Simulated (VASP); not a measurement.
Input of a VASP 6.6.1 run:

The input INCAR:

```
ALGO = Normal ; EDIFF = 1E-6
ENCUT = 500 ; GGA = PE
GGA_COMPAT = F ; ISIF = 2
ISMEAR = 0 ; LASPH = T
LCHARG = F ; LREAL = F
LWAVE = F ; NBANDS = 24
NELM = 120 ; PREC = Accurate
SIGMA = 0.2
```

The input KPOINTS:

```
k-points
0
Gamma
  4 4 4
```

File POSCAR:

```
B2P5
1.0
    0.0000000000      4.7060356927      4.7060356927
    4.7060356927      0.0000000000      4.7060356927
    4.7060356927      4.7060356927      0.0000000000
B P
2 5
Direct
    0.7500000000      0.7500000000      0.7500000000
    0.0000000000      0.0000000000      0.0000000000
    0.1173728858      0.1173728858      0.1173728858
    0.1173728858      0.1173728858      0.6478813426
    0.1173728858      0.6478813426      0.1173728858
    0.6478813426      0.1173728858      0.1173728858
    0.2500000000      0.2500000000      0.2500000000
```

Potentials or basis: VASP PAW PBE potentials, release 64 (B, P).

Run with:

```bash
$ cat potpaw_PBE.64/B/POTCAR potpaw_PBE.64/P/POTCAR > POTCAR
$ mpirun -np 1 vasp_std > vasp.out
```

(1) Predict the pressure.

(2) Predict the band gap on the k mesh.

(3) What does it give for the largest force?

Results:

(1) -0.1 GPa.

(2) zero (an odd number of electrons rules out a gap without spin polarisation).

(3) 0.007 eV/Å.

Caveat: an odd number of electrons without spin polarisation forces a metal; a magnetic or distorted state may lie lower.

The PBE single point behind this (7 atoms in its input) took 94 s (wall time) on one MPI rank of Intel Xeon 8481C. The host was shared, so the time is rough.
